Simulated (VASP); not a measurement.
Here is a VASP 6.6.1 calculation.

Contents of INCAR:

```
SYSTEM = Ti
PREC = Accurate
ENCUT = 500
EDIFF = 1E-6
ISMEAR = -1
SIGMA = 0.1
LREAL = .False.
LASPH = .True.
NELM = 120
ALGO = Normal
ISIF = 2
LWAVE = .False.
LCHARG = .False.
GGA = CA
NBANDS = 19
GGA_COMPAT = .False.
```

The input KPOINTS:

```
Automatic mesh
0
Gamma
  9 9 5
  0 0 0
```

POSCAR

```
Ti
1.0
    2.8627765505      0.0000000000      0.0000000000
   -1.4313882752      2.4792372181      0.0000000000
    0.0000000000      0.0000000000      4.5398132173
Ti
2
Direct
    0.3333333333      0.6666666667      0.2500000000
    0.6666666667      0.3333333333      0.7500000000
```

Potentials or basis: VASP PAW LDA potentials, release 64 (Ti_sv).

Command:

```bash
$ cat potpaw_LDA.64/Ti_sv/POTCAR > POTCAR
$ mpirun -np 1 vasp_std > vasp.out
```

Q: What does it give for the pressure?

A: -0.1 GPa.

Q: Estimate the band gap on the k mesh.

A: Zero (bands 12 and 13 overlap by 1.08 eV).

The LDA single point behind this (2 atoms in its input) took 26 s (wall time) on one MPI rank of AMD EPYC 7R43 (Zen 3). The host was shared with other jobs, which can slow a run.
